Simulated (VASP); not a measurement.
Wanted: the native input for a VASP 6.6.1 run.

| Property | Result |
| --- | --- |
| Task | single point |
| Functional | PBE |
| Potentials or basis | VASP PAW PBE potentials, release 64 (Al, W_sv) |
| Cutoff | 500 eV |
| k mesh | 4 × 4 × 4 |
| Occupations | gaussian, width 0.2 eV |
| Spin | no spin polarisation |
| Dipole correction | no |
| Further INCAR settings | ALGO = Normal; EDIFF = 1e-06; NBANDS = 25 |

The structure of Al6W lies in POSCAR:

```
Al6W
1.0
    2.6273412468      1.5168961774      4.8962913612
   -2.6273412468      1.5168961774      4.8962913612
    0.0000000000     -3.0337923508      4.8962913624
Al W
6 1
Direct
    0.0000000000      0.0000000000      0.0000000000
    0.5000000000      0.5000000000      0.0000000000
    0.0000000000      0.5000000000      0.5000000000
    0.5000000000      0.0000000000      0.5000000000
    0.8197691887      0.8197691887      0.8197691887
    0.1802308113      0.1802308113      0.1802308113
    0.5000000000      0.5000000000      0.5000000000
```

The cell was generated, and may not be a known phase.

The input as run:

INCAR

```
PREC = Accurate ; ENCUT = 500
EDIFF = 1E-6 ; ISMEAR = 0
SIGMA = 0.2 ; LREAL = F
LASPH = T ; NELM = 120
ALGO = Normal ; ISIF = 2
LWAVE = F ; LCHARG = F
GGA = PE ; NBANDS = 25
GGA_COMPAT = F
```

KPOINTS

```
regular mesh
0
Gamma
  4 4 4
```

Potentials or basis: VASP PAW PBE potentials, release 64 (Al, W_sv).

The run is started by

```bash
$ cat potpaw_PBE.64/Al/POTCAR potpaw_PBE.64/W_sv/POTCAR > POTCAR
$ mpirun -np 1 vasp_std > vasp.out
```

It gave:

```
Pressure               : 0.4 GPa
Largest force          : 0.010 eV/Å
Band gap on the k mesh : zero (bands 16 and 17 overlap by 0.75 eV)
```

Caveat: the k points lie up to 0.36 Å⁻¹ apart, too coarse for converged energies and pressures of a metal; spin-orbit coupling is left out, which moves the levels of the heavy elements.

Run time: 55 s on 1 thread of Intel(R) Xeon(R) Processor (Emerald Rapids), on a shared host, peak memory 0.26 GiB.
